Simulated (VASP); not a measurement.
# Cd2TeO (Pmm2) in VASP: single point with PBE

Aim: the single point of Cd2TeO with PBE.

Program: VASP 6.6.1. These are calculated values, not measurements. Logs are shortened: lines on timing, memory, paths and dates and some standing lists are left out, and cuts for length are marked.

## 1. The cell of the first run

The structure is orthorhombic, space group Pmm2 (No. 25). The conventional cell has a = 3.327 Å, b = 3.503 Å, c = 7.351 Å, α = 90.00°, β = 90.00°, γ = 90.00°. Within 4.0 Å of Cd (site symmetry mm2) lie 8 Cd at 3.02 to 3.50 Å and 2 Te at 3.23 Å and 2 O at 3.33 Å. Within 4.0 Å of Cd (site symmetry mm2) lie 8 Cd at 3.02 to 3.50 Å and 2 O at 3.18 Å and 2 Te at 3.27 Å. Te (site symmetry mm2) has 4 O at 2.42 Å and 4 Cd at 3.23 to 3.27 Å and 4 Te at 3.33 to 3.50 Å within 3.6 Å. Within 3.6 Å of O (site symmetry mm2) lie 4 Te at 2.42 Å and 4 Cd at 3.18 to 3.33 Å and 4 O at 3.33 to 3.50 Å.

The cell was generated, and may not be a known phase.

## 2. Single point, PBE

INCAR

```
ALGO = Normal
EDIFF = 1E-6
ENCUT = 600
GGA = PE
GGA_COMPAT = F
ISIF = 2
ISMEAR = 0
LASPH = T
LCHARG = F
LREAL = F
LWAVE = F
NBANDS = 26
NELM = 120
PREC = Accurate
SIGMA = 0.15
```

KPOINTS

```
k-points
0
Gamma
  5 4 2
```

POSCAR

```
Cd2TeO
1.0
    3.5034372862      0.0000000000      0.0000000000
    0.0000000000      3.3271127996      0.0000000000
    0.0000000000      0.0000000000      7.3508095280
Cd Te O
2 1 1
Direct
    0.0000000000      0.0000000000      0.1214379209
    0.5000000000      0.5000000000      0.8739780873
    0.5000000000      0.0000000000      0.4910639028
    0.0000000000      0.5000000000      0.5135200589
```

Potentials or basis: VASP PAW PBE potentials, release 64 (Cd, Te, O).

Command:

```
cat potpaw_PBE.64/Cd/POTCAR potpaw_PBE.64/Te/POTCAR potpaw_PBE.64/O/POTCAR > POTCAR
mpirun -np 1 vasp_std > vasp.out
```

OUTCAR:

```text
EDIFF = 1E-6
   ENCUT = 600
   GGA = PE
   ISIF = 2
   ISMEAR = 0
   LASPH = T
   LREAL = F
   NELM = 120
   PREC = Accurate

 ion  position               nearest neighbor table
   1  0.000  0.000  0.121-   2 3.02   2 3.02   2 3.02   2 3.02   3 3.23   3 3.23
   2  0.500  0.500  0.874-   1 3.02   1 3.02   1 3.02   1 3.02   3 3.27   3 3.27
   3  0.500  0.000  0.491-   4 2.42   4 2.42   4 2.42   4 2.42   1 3.23   1 3.23   2 3.27   2 3.27

   4  0.000  0.500  0.514-   3 2.42   3 2.42   3 2.42   3 2.42

  LATTYP: Found a simple orthorhombic cell.
 ALAT       =     3.3271127996
 B/A-ratio  =     1.0529962455
 C/A-ratio  =     2.2093658889

  Lattice vectors:

 A1 = (   0.0000000000,  -3.3271127996,   0.0000000000)
 A2 = (   3.5034372862,   0.0000000000,   0.0000000000)
 A3 = (   0.0000000000,   0.0000000000,   7.3508095280)

Analysis of symmetry for initial positions (statically):
=====================================================================
 Subroutine PRICEL returns:
 Original cell was already a primitive cell.

 Routine SETGRP: Setting up the symmetry group for a
 simple orthorhombic supercell.

 Subroutine GETGRP returns: Found  4 space group operations
 (whereof  4 operations were pure point group operations)
 out of a pool of  8 trial point group operations.

The static configuration has the point symmetry C_2v.

Analysis of symmetry for dynamics (positions and initial velocities):
=====================================================================
 Subroutine PRICEL returns:
 Original cell was already a primitive cell.

 Routine SETGRP: Setting up the symmetry group for a
 simple orthorhombic supercell.

 Subroutine GETGRP returns: Found  4 space group operations
 (whereof  4 operations were pure point group operations)
 out of a pool of  8 trial point group operations.

The dynamic configuration has the point symmetry C_2v.

 Subroutine INISYM returns: Found  4 space group operations
 (whereof  4 operations are pure point group operations),
 and found     1 'primitive' translations

----------------------------------------------------------------------------------------

                                     Primitive cell

  volume of cell :      85.6835

  direct lattice vectors                    reciprocal lattice vectors
     3.503437286  0.000000000  0.000000000     0.285433966  0.000000000  0.000000000
     0.000000000  3.327112800  0.000000000     0.000000000  0.300560895  0.000000000
     0.000000000  0.000000000  7.350809528     0.000000000  0.000000000  0.136039438

  length of vectors
     3.503437286  3.327112800  7.350809528     0.285433966  0.300560895  0.136039438

  position of ions in fractional coordinates (direct lattice)
     0.000000000  0.000000000  0.121437921
     0.500000000  0.500000000  0.873978087
     0.500000000  0.000000000  0.491063903
     0.000000000  0.500000000  0.513520059

  ion indices of the primitive-cell ions
   primitive index   ion index
                 1           1
                 2           2
                 3           3
                 4           4

----------------------------------------------------------------------------------------

 KPOINTS: k-points

Automatic generation of k-mesh.
 Grid dimensions read from file:
 generate k-points for:    5    4    2

 Generating k-lattice:

  Cartesian coordinates                     Fractional coordinates (reciprocal lattice)
     0.057086793  0.000000000  0.000000000     0.200000000  0.000000000  0.000000000
     0.000000000  0.075140224  0.000000000     0.000000000  0.250000000  0.000000000
     0.000000000  0.000000000  0.068019719     0.000000000  0.000000000  0.500000000

  Length of vectors
     0.057086793  0.075140224  0.068019719

  Shift w.r.t. Gamma in fractional coordinates (k-lattice)
     0.000000000  0.000000000  0.000000000

 Subroutine IBZKPT returns following result:
 ===========================================

 Found     18 irreducible k-points:

 Following reciprocal coordinates:
            Coordinates               Weight
  0.000000  0.000000  0.000000      1.000000
  0.200000  0.000000  0.000000      2.000000
  0.400000  0.000000  0.000000      2.000000
  0.000000  0.250000  0.000000      2.000000
  0.200000  0.250000  0.000000      4.000000
  0.400000  0.250000  0.000000      4.000000
[... 10 lines left out ...]
  0.200000  0.500000  0.500000      2.000000
  0.400000  0.500000  0.500000      2.000000
   k-points           NKPTS =     18   k-points in BZ     NKDIM =     18   number of bands    NBANDS=     26
   number of dos      NEDOS =    301   number of ions     NIONS =      4
   total plane-waves  NPLWV =  47040
   dimension x,y,z NGX =    28 NGY =   28 NGZ =   60
   dimension x,y,z NGXF=    56 NGYF=   56 NGZF=  120
   ions per type =               2   1   1
   NGX,Y,Z   is equivalent  to a cutoff of  13.29, 13.99, 13.57 a.u.
   NGXF,Y,Z  is equivalent  to a cutoff of  26.57, 27.98, 27.14 a.u.
 SYSTEM =  unknown system
   PREC   = accura    normal or accurate (medium, high low for compatibility)
   ISTART =      0    job   : 0-new  1-cont  2-samecut
   ICHARG =      2    charge: 1-file 2-atom 10-const
   ISPIN  =      1    spin polarized calculation?
   LNONCOLLINEAR =      F non collinear calculations
   LSORBIT =      F    spin-orbit coupling
   LASPH  =      T    aspherical Exc in radial PAW
   ENCUT  =  600.0 eV  44.10 Ry    6.64 a.u.   7.00  6.65 14.68*2*pi/ulx,y,z
   NELM   =    120;   NELMIN=  2; NELMDL= -5     # of ELM steps
   EDIFF  = 0.1E-05   stopping-criterion for ELM
   LREAL  =      F    real-space projection
   EDIFFG = 0.1E-04   stopping-criterion for IOM
   NSW    =      0    number of steps for IOM
   IBRION =     -1    ionic relax: 0-MD 1-quasi-New 2-CG
   NFREE  =      0    steps in history (QN), initial steepest desc. (CG)
   ISIF   =      2    stress and relaxation
   ISYM   =      2    0-nonsym 1-usesym 2-fastsym
   POTIM  = 0.5000    time-step for ionic-motion
   TEBEG  =    0.0;   TEEND  =   0.0 temperature during run
   PSTRESS=    0.0 pullay stress
   NELECT =      36.0000    total number of electrons
   NUPDOWN=      -1.0000    fix difference up-down
   EMIN   =  10.00;   EMAX   =-10.00  energy-range for DOS
   EFERMI =   0.00;   METHOD = LEGACY
   ISMEAR =     0;   SIGMA  =   0.15  broadening in eV -4-tet -1-fermi 0-gaus
   EFERMI_NEDOS =   21; number of points for ismear=-14 and -15
   IALGO  =     38    algorithm
   IMIX   =      4    mixing-type and parameters
     AMIX     =   0.40;   BMIX     =  1.00
     AMIX_MAG =   1.60;   BMIX_MAG =  1.00
  volume/ion in A,a.u.               =      21.42       144.56
  Fermi-wavevector in a.u.,A,eV,Ry     =   1.226149  2.317086 20.455568  1.503442
  Thomas-Fermi vector in A             =   2.361161
   LORBIT       =      0    0 simple, 1 ext, 2 COOP (PROOUT), +10 PAW based schemes
   GGA     = PE    functional components
   LHFCALC =     F    Hartree Fock is set to
   AEXX    =    0.0000 exact exchange contribution
   IVDW    =     0    specifies the selected vdW correction
   LEPSILON=     F    determine dielectric tensor
   LRPA    =     F    only Hartree local field effects (RPA)
 non-spin polarized calculation
 Gauss-broadening in eV      SIGMA  =   0.15
  energy-cutoff  :      600.00
  volume of cell :       85.68
 maximum number of plane-waves:      2882
 NGX is ok and might be reduce to    28
   NGX = 13   NGY = 13   NGZ = 29

 number of electron      36.0000004 magnetization

 Free energy of the ion-electron system (eV)
  ---------------------------------------------------
  ext. energy  EPLUGINS =         0.00000000
  ---------------------------------------------------
  free energy    TOTEN  =        -9.89600224 eV

  energy without entropy =       -9.88274352  energy(sigma->0) =       -9.88937288

 E-fermi :   3.9292     XC(G=0): -10.2564

 val. band max:        3.9063398671   @ k =   0.2000   0.5000   0.5000
 cond. band min:       4.0069553682   @ k =   0.2000   0.5000   0.0000
 fundamental gap:      0.1006155011
 Fermi energy:         3.9291853425

 k-point     1 :       0.0000    0.0000    0.0000
  band No.  band energies     occupation
      1     -14.9525      2.00000
      2      -6.6626      2.00000
      3      -5.0320      2.00000
      4      -4.9121      2.00000
      5      -4.6778      2.00000
      6      -4.5748      2.00000
[... 18 lines left out ...]
     25      12.5958      0.00000
     26      13.2540      0.00000

 k-point     2 :       0.2000    0.0000    0.0000
  band No.  band energies     occupation
      1     -14.7642      2.00000
      2      -7.3397      2.00000
      3      -5.0165      2.00000
      4      -4.7816      2.00000
      5      -4.6348      2.00000
      6      -4.5974      2.00000
[... 18 lines left out ...]
     25      12.0130      0.00000
     26      14.0751      0.00000

 k-point     3 :       0.4000    0.0000    0.0000
  band No.  band energies     occupation
      1     -14.4096      2.00000
      2      -8.3535      2.00000
      3      -4.9678      2.00000
      4      -4.8138      2.00000
      5      -4.6543      2.00000
      6      -4.6397      2.00000
[... 18 lines left out ...]
     25      13.2318      0.00000
     26      13.6496      0.00000

 k-point     4 :       0.0000    0.2500    0.0000
  band No.  band energies     occupation
      1     -14.6429      2.00000
      2      -7.3625      2.00000
      3      -4.9606      2.00000
      4      -4.7099      2.00000
      5      -4.7081      2.00000
      6      -4.6272      2.00000
[... 18 lines left out ...]
     25      11.9822      0.00000
     26      13.2399      0.00000
[... 322 lines left out ...]
      1     -14.2756      2.00000
      2      -8.1287      2.00000
      3      -4.8645      2.00000
      4      -4.8636      2.00000
      5      -4.7699      2.00000
      6      -4.7578      2.00000
[... 18 lines left out ...]
     25      13.5732      0.00000
     26      13.7495      0.00000

 k-point    17 :       0.2000    0.5000    0.5000
  band No.  band energies     occupation
      1     -14.1643      2.00000
      2      -7.7276      2.00000
      3      -4.9386      2.00000
      4      -4.9166      2.00000
      5      -4.7013      2.00000
      6      -4.6626      2.00000
[... 18 lines left out ...]
     25      10.4791      0.00000
     26      12.3853      0.00000

 k-point    18 :       0.4000    0.5000    0.5000
  band No.  band energies     occupation
      1     -13.9718      2.00000
      2      -6.7541      2.00000
      3      -5.0065      2.00000
      4      -4.9598      2.00000
      5      -4.8297      2.00000
      6      -4.8044      2.00000
[... 18 lines left out ...]
     25       9.3757      0.00000
     26      10.1065      0.00000

------------------------ aborting loop because EDIFF is reached ----------------------------------------

  FORCE on cell =-STRESS in cart. coord.  units (eV):
  Direction    XX          YY          ZZ          XY          YZ          ZX
  --------------------------------------------------------------------------------------
  -------------------------------------------------------------------------------------
  Total       -0.0004438     -0.2650251      0.0658599      0.0000000      0.0000000      0.0000000
  in kB       -0.0082986     -4.9556494      1.2315015      0.0000000      0.0000000      0.0000000
  external PRESSURE =      -1.2441489 kB  Pullay stress =       0.0000000 kB

 VOLUME and BASIS-vectors are now :
 -----------------------------------------------------------------------------
  energy-cutoff  :      600.00
  volume of cell :       85.68
      direct lattice vectors                 reciprocal lattice vectors
     3.503437286  0.000000000  0.000000000     0.285433966  0.000000000  0.000000000
     0.000000000  3.327112800  0.000000000     0.000000000  0.300560895  0.000000000
     0.000000000  0.000000000  7.350809528     0.000000000  0.000000000  0.136039438

 POSITION                                       TOTAL-FORCE (eV/Angst)
 -----------------------------------------------------------------------------------
      0.00000      0.00000      0.89267         0.000000      0.000000     -0.003861
      1.75172      1.66356      6.42445         0.000000      0.000000     -0.050253
      1.75172      0.00000      3.60972         0.000000      0.000000      0.035167
      0.00000      1.66356      3.77479         0.000000      0.000000      0.018946
 -----------------------------------------------------------------------------------
    total drift:                               -0.000000      0.000000      0.000120

  FREE ENERGIE OF THE ION-ELECTRON SYSTEM (eV)
  ---------------------------------------------------
  free  energy   TOTEN  =        -9.8960022392 eV

  energy  without entropy=       -9.8827435169  energy(sigma->0) =       -9.88937288
```

Run time: 35 s. Hardware: 1 thread of Intel Xeon (Emerald Rapids), shared host; peak memory 0.23 GiB.

What came out:

```yaml
Free_energy: -9.8960 eV
Pressure: -0.1 GPa
Largest_force: 0.050 eV/Å
Band_gap_on_the_k_mesh: zero (bands 18 and 19 overlap by 3.83 eV)
```

Forces on the atoms (eV/Å):
```
Cd   0.000  0.000 -0.004
Cd   0.000  0.000 -0.050
Te   0.000  0.000  0.035
O    0.000  0.000  0.019
```

Levels at points of the mesh, in eV from the Fermi level:
```tsv
k point	band 14	band 15	band 16	band 17	band 18	band 19	band 20	band 21	band 22	band 23
(0.00, 0.00, 0.00)	-5.97	-5.08	-4.49	-1.14	2.25	3.05	3.49	3.73	5.43	6.24
(0.00, 0.50, 0.00)	-3.43	-3.17	-3.11	-2.49	-1.65	-1.58	0.81	2.07	4.61	7.20
(0.00, 0.00, 0.50)	-5.07	-4.48	-4.19	-1.58	-0.27	3.57	3.79	5.18	5.65	6.90
(0.00, 0.50, 0.50)	-3.74	-3.70	-2.75	-1.96	-1.78	-0.36	0.81	2.08	2.42	5.90
```

Caveat: the k points lie up to 0.47 Å⁻¹ apart, too coarse for converged energies and pressures of a metal; spin-orbit coupling is left out, which moves the levels of the heavy elements.

The gap in the log of VASP goes by the Fermi energy; the results here count the filled bands.